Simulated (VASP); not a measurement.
# Li3Si2N3 (P6/mmm) in VASP: further runs

Li3Si2N3 is run at these levels: PBE; tasks: single point.

Everything below comes from runs of VASP 6.6.1. Logs are shortened: lines on timing, memory, paths and dates and some standing lists are left out, and cuts for length are marked.

## (1) The cell of the first run

The structure is hexagonal, space group P6/mmm (No. 191). Conventional cell: a = 4.952 Å, b = 4.952 Å, c = 4.186 Å, α = 90.00°, β = 90.00°, γ = 120.00°. Within 2.8 Å of Li (site symmetry mmm) lie 2 N at 2.09 Å and 4 Li at 2.48 Å and 4 Si at 2.69 Å. Si (site symmetry 6mm) has 2 Si at 2.08 to 2.11 Å and 6 N at 2.69 Å and 6 Li at 2.69 Å within 2.8 Å. Within 2.8 Å of N (site symmetry mmm) lie 2 Li at 2.09 Å and 4 N at 2.48 Å and 4 Si at 2.69 Å.

The cell was generated, and may not be a known phase.

## (2) Single point, PBE

INCAR

```
ALGO     = Normal         # electronic algorithm
EDIFF    = 1E-6           # SCF threshold, eV
ENCUT    = 750            # plane-wave cutoff, eV
GGA      = PE             # functional
GGA_COMPAT= False        
ISIF     = 2              # what is computed and relaxed
ISMEAR   = 0              # smearing method
LASPH    = True           # aspherical terms in the spheres
LCHARG   = False          # write CHGCAR
LREAL    = False          # projectors in reciprocal space
LWAVE    = False          # write WAVECAR
NBANDS   = 26             # bands
NELM     = 120            # most SCF steps
PREC     = Accurate       # precision mode
SIGMA    = 0.2            # smearing width, eV
```

KPOINTS

```
k-points
0
Gamma
  5 5 3
```

POSCAR

```
Li3Si2N3
1.0
    4.9520110639      0.0000000034      0.0000000000
   -2.4760055349      4.2885673794      0.0000000000
    0.0000000000      0.0000000000      4.1855447778
Li Si N
3 2 3
Direct
    0.5000000000      0.0000000000      0.0000000000
    0.0000000000      0.5000000000      0.0000000000
    0.5000000000      0.5000000000      0.0000000000
    0.0000000000      0.0000000000      0.2516202661
    0.0000000000      0.0000000000      0.7483797339
    0.5000000000      0.0000000000      0.5000000000
    0.0000000000      0.5000000000      0.5000000000
    0.5000000000      0.5000000000      0.5000000000
```

Potentials or basis: VASP PAW PBE potentials, release 64 (Li_sv, Si, N).

Started as:

```bash
$ cat potpaw_PBE.64/Li_sv/POTCAR potpaw_PBE.64/Si/POTCAR potpaw_PBE.64/N/POTCAR > POTCAR
$ mpirun -np 1 vasp_std > vasp.out
```

OUTCAR:

```text
EDIFF = 1E-6
   ENCUT = 750
   GGA = PE
   ISIF = 2
   ISMEAR = 0
   LASPH = True
   LREAL = False
   NELM = 120
   PREC = Accurate

 ion  position               nearest neighbor table
   1  0.500  0.000  0.000-   6 2.09   6 2.09   2 2.48   2 2.48   3 2.48   3 2.48   4 2.69   4 2.69
                             5 2.69   5 2.69
   2  0.000  0.500  0.000-   7 2.09   7 2.09   1 2.48   1 2.48   3 2.48   3 2.48   4 2.69   5 2.69
                             4 2.69   5 2.69
   3  0.500  0.500  0.000-   8 2.09   8 2.09   1 2.48   1 2.48   2 2.48   2 2.48   4 2.69   5 2.69
                             4 2.69   5 2.69
   4  0.000  0.000  0.252-   5 2.08   5 2.11   3 2.69   3 2.69   2 2.69   2 2.69   1 2.69   1 2.69

   5  0.000  0.000  0.748-   4 2.08   4 2.11   3 2.69   3 2.69   2 2.69   2 2.69   1 2.69   1 2.69

   6  0.500  0.000  0.500-   1 2.09   1 2.09
   7  0.000  0.500  0.500-   2 2.09   2 2.09
   8  0.500  0.500  0.500-   3 2.09   3 2.09

  LATTYP: Found a hexagonal cell.
 ALAT       =     4.9520110639
 C/A-ratio  =     0.8452212089

  Lattice vectors:

 A1 = (   4.9520110639,   0.0000000034,   0.0000000000)
 A2 = (  -2.4760055349,   4.2885673794,   0.0000000000)
 A3 = (   0.0000000000,   0.0000000000,   4.1855447778)

Analysis of symmetry for initial positions (statically):
=====================================================================
 Subroutine PRICEL returns:
 Original cell was already a primitive cell.

 Routine SETGRP: Setting up the symmetry group for a
 hexagonal supercell.

 Subroutine GETGRP returns: Found 24 space group operations
 (whereof 24 operations were pure point group operations)
 out of a pool of 24 trial point group operations.

The static configuration has the point symmetry D_6h.

Analysis of symmetry for dynamics (positions and initial velocities):
=====================================================================
 Subroutine PRICEL returns:
 Original cell was already a primitive cell.

 Routine SETGRP: Setting up the symmetry group for a
 hexagonal supercell.

 Subroutine GETGRP returns: Found 24 space group operations
 (whereof 24 operations were pure point group operations)
 out of a pool of 24 trial point group operations.

The dynamic configuration has the point symmetry D_6h.

 Subroutine INISYM returns: Found 24 space group operations
 (whereof 24 operations are pure point group operations),
 and found     1 'primitive' translations

----------------------------------------------------------------------------------------

                                     Primitive cell

  volume of cell :      88.8886

  direct lattice vectors                    reciprocal lattice vectors
     4.952011064  0.000000003  0.000000000     0.201938159  0.116589051  0.000000000
    -2.476005535  4.288567379  0.000000000    -0.000000000  0.233178101  0.000000000
     0.000000000  0.000000000  4.185544778     0.000000000  0.000000000  0.238917525

  length of vectors
     4.952011064  4.952011064  4.185544778     0.233178101  0.233178101  0.238917525

  position of ions in fractional coordinates (direct lattice)
     0.500000000  0.000000000  0.000000000
     0.000000000  0.500000000  0.000000000
     0.500000000  0.500000000  0.000000000
     0.000000000  0.000000000  0.251620266
     0.000000000  0.000000000  0.748379734
     0.500000000  0.000000000  0.500000000
     0.000000000  0.500000000  0.500000000
     0.500000000  0.500000000  0.500000000

  ion indices of the primitive-cell ions
   primitive index   ion index
                 1           1
                 2           2
                 3           3
                 4           4
                 5           5
                 6           6
                 7           7
                 8           8

----------------------------------------------------------------------------------------

 KPOINTS: k-points

Automatic generation of k-mesh.
 Grid dimensions read from file:
 generate k-points for:    5    5    3

 Generating k-lattice:

  Cartesian coordinates                     Fractional coordinates (reciprocal lattice)
     0.040387632  0.023317810  0.000000000     0.200000000  0.000000000  0.000000000
    -0.000000000  0.046635620  0.000000000     0.000000000  0.200000000  0.000000000
     0.000000000  0.000000000  0.079639175     0.000000000  0.000000000  0.333333333

  Length of vectors
     0.046635620  0.046635620  0.079639175

  Shift w.r.t. Gamma in fractional coordinates (k-lattice)
     0.000000000  0.000000000  0.000000000

 Subroutine IBZKPT returns following result:
 ===========================================

 Found     10 irreducible k-points:

 Following reciprocal coordinates:
            Coordinates               Weight
  0.000000  0.000000  0.000000      1.000000
  0.200000 -0.000000  0.000000      6.000000
  0.400000  0.000000  0.000000      6.000000
  0.200000  0.200000  0.000000      6.000000
  0.400000  0.200000  0.000000      6.000000
  0.000000  0.000000  0.333333      2.000000
  0.200000 -0.000000  0.333333     12.000000
  0.400000  0.000000  0.333333     12.000000
  0.200000  0.200000  0.333333     12.000000
  0.400000  0.200000  0.333333     12.000000
   k-points           NKPTS =     10   k-points in BZ     NKDIM =     10   number of bands    NBANDS=     26
   number of dos      NEDOS =    301   number of ions     NIONS =      8
   total plane-waves  NPLWV =  92160
   dimension x,y,z NGX =    48 NGY =   48 NGZ =   40
   dimension x,y,z NGXF=    96 NGYF=   96 NGZF=   80
   ions per type =               3   2   3
   NGX,Y,Z   is equivalent  to a cutoff of  16.11, 16.11, 15.89 a.u.
   NGXF,Y,Z  is equivalent  to a cutoff of  32.23, 32.23, 31.78 a.u.
 SYSTEM =  unknown system
   PREC   = accura    normal or accurate (medium, high low for compatibility)
   ISTART =      0    job   : 0-new  1-cont  2-samecut
   ICHARG =      2    charge: 1-file 2-atom 10-const
   ISPIN  =      1    spin polarized calculation?
   LNONCOLLINEAR =      F non collinear calculations
   LSORBIT =      F    spin-orbit coupling
   LASPH  =      T    aspherical Exc in radial PAW
   ENCUT  =  750.0 eV  55.12 Ry    7.42 a.u.  11.06 11.06  9.35*2*pi/ulx,y,z
   NELM   =    120;   NELMIN=  2; NELMDL= -5     # of ELM steps
   EDIFF  = 0.1E-05   stopping-criterion for ELM
   LREAL  =      F    real-space projection
   EDIFFG = 0.1E-04   stopping-criterion for IOM
   NSW    =      0    number of steps for IOM
   IBRION =     -1    ionic relax: 0-MD 1-quasi-New 2-CG
   NFREE  =      0    steps in history (QN), initial steepest desc. (CG)
   ISIF   =      2    stress and relaxation
   ISYM   =      2    0-nonsym 1-usesym 2-fastsym
   POTIM  = 0.5000    time-step for ionic-motion
   TEBEG  =    0.0;   TEEND  =   0.0 temperature during run
   PSTRESS=    0.0 pullay stress
   NELECT =      32.0000    total number of electrons
   NUPDOWN=      -1.0000    fix difference up-down
   EMIN   =  10.00;   EMAX   =-10.00  energy-range for DOS
   EFERMI =   0.00;   METHOD = LEGACY
   ISMEAR =     0;   SIGMA  =   0.20  broadening in eV -4-tet -1-fermi 0-gaus
   EFERMI_NEDOS =   21; number of points for ismear=-14 and -15
   IALGO  =     38    algorithm
   IMIX   =      4    mixing-type and parameters
     AMIX     =   0.40;   BMIX     =  1.00
     AMIX_MAG =   1.60;   BMIX_MAG =  1.00
  volume/ion in A,a.u.               =      11.11        74.98
  Fermi-wavevector in a.u.,A,eV,Ry     =   1.164598  2.200772 18.453440  1.356290
  Thomas-Fermi vector in A             =   2.301134
   LORBIT       =      0    0 simple, 1 ext, 2 COOP (PROOUT), +10 PAW based schemes
   GGA     = PE    functional components
   LHFCALC =     F    Hartree Fock is set to
   AEXX    =    0.0000 exact exchange contribution
   IVDW    =     0    specifies the selected vdW correction
   LEPSILON=     F    determine dielectric tensor
   LRPA    =     F    only Hartree local field effects (RPA)
 non-spin polarized calculation
 Gauss-broadening in eV      SIGMA  =   0.20
  energy-cutoff  :      750.00
  volume of cell :       88.89
 maximum number of plane-waves:      4159
 NGX is ok and might be reduce to    48

 number of electron      31.9999990 magnetization

 Free energy of the ion-electron system (eV)
  ---------------------------------------------------
  ext. energy  EPLUGINS =         0.00000000
  ---------------------------------------------------
  free energy    TOTEN  =       -31.54257316 eV

  energy without entropy =      -31.44477133  energy(sigma->0) =      -31.49367225

 E-fermi :   5.1253     XC(G=0): -10.2090

 val. band max:        5.1038920645   @ k =   0.4000   0.2000   0.0000
 cond. band min:       5.1279989577   @ k =   0.2000  -0.0000   0.0000
 fundamental gap:      0.0241068932
 Fermi energy:         5.1253121494

 k-point     1 :       0.0000    0.0000    0.0000
  band No.  band energies     occupation
      1     -40.8366      2.00000
      2     -40.7531      2.00000
      3     -40.7531      2.00000
      4      -9.9562      2.00000
      5      -6.8018      2.00000
      6      -6.8018      2.00000
[... 18 lines left out ...]
     25      11.7699      0.00000
     26      11.7710      0.00000

 k-point     2 :       0.2000   -0.0000    0.0000
  band No.  band energies     occupation
      1     -40.8296      2.00000
      2     -40.7601      2.00000
      3     -40.7532      2.00000
      4      -9.7381      2.00000
      5      -7.1932      2.00000
      6      -6.8622      2.00000
[... 18 lines left out ...]
     25      11.4439      0.00000
[... 202 lines left out ...]
     25      11.1900      0.00000
     26      13.5152      0.00000

 k-point    10 :       0.4000    0.2000    0.3333
  band No.  band energies     occupation
      1     -40.8032      2.00000
      2     -40.7861      2.00000
      3     -40.7532      2.00000
      4      -8.7031      2.00000
      5      -8.3024      2.00000
      6      -7.2936      2.00000
[... 18 lines left out ...]
     25      11.3149      0.00000
     26      12.7587      0.00000

------------------------ aborting loop because EDIFF is reached ----------------------------------------

  FORCE on cell =-STRESS in cart. coord.  units (eV):
  Direction    XX          YY          ZZ          XY          YZ          ZX
  --------------------------------------------------------------------------------------
  -------------------------------------------------------------------------------------
  Total       -0.0521980     -0.0521980      0.0011810      0.0000000      0.0000000      0.0000000
  in kB       -0.9408468     -0.9408468      0.0212875      0.0000000      0.0000000      0.0000000
  external PRESSURE =      -0.6201354 kB  Pullay stress =       0.0000000 kB

 VOLUME and BASIS-vectors are now :
 -----------------------------------------------------------------------------
  energy-cutoff  :      750.00
  volume of cell :       88.89
      direct lattice vectors                 reciprocal lattice vectors
     4.952011064  0.000000003  0.000000000     0.201938159  0.116589051  0.000000000
    -2.476005535  4.288567379  0.000000000    -0.000000000  0.233178101  0.000000000
     0.000000000  0.000000000  4.185544778     0.000000000  0.000000000  0.238917525

 POSITION                                       TOTAL-FORCE (eV/Angst)
 -----------------------------------------------------------------------------------
      2.47601      0.00000      0.00000         0.000000     -0.000000      0.000000
     -1.23800      2.14428      0.00000         0.000000     -0.000000      0.000000
      1.23800      2.14428      0.00000         0.000000     -0.000000      0.000000
      0.00000      0.00000      1.05317         0.000000      0.000000      0.047406
      0.00000      0.00000      3.13238        -0.000000      0.000000     -0.047406
      2.47601      0.00000      2.09277         0.000000     -0.000000      0.000000
     -1.23800      2.14428      2.09277         0.000000     -0.000000      0.000000
      1.23800      2.14428      2.09277         0.000000     -0.000000      0.000000
 -----------------------------------------------------------------------------------
    total drift:                               -0.000000      0.000000      0.000000

  FREE ENERGIE OF THE ION-ELECTRON SYSTEM (eV)
  ---------------------------------------------------
  free  energy   TOTEN  =       -31.5425731620 eV

  energy  without entropy=      -31.4447713291  energy(sigma->0) =      -31.49367225
```

It took 43 s on 1 thread of Intel Xeon (Emerald Rapids), shared host; peak memory 0.29 GiB.

Results:

| Property | Result |
| --- | --- |
| Free energy | -31.5426 eV |
| Pressure | -0.1 GPa |
| Largest force | 0.047 eV/Å |
| Band gap on the k mesh | zero (bands 16 and 17 overlap by 0.36 eV) |

Forces in eV/Å, atoms in the order of the input:
```
Li   0.000  0.000  0.000
Li   0.000  0.000  0.000
Li   0.000  0.000  0.000
Si   0.000  0.000  0.047
Si   0.000  0.000 -0.047
N    0.000  0.000  0.000
N    0.000  0.000  0.000
N    0.000  0.000  0.000
```

Caveat: the k points lie up to 0.50 Å⁻¹ apart.

(Continued in part 2 of 2.)

The gap in the log of VASP goes by the Fermi energy; the results here count the filled bands.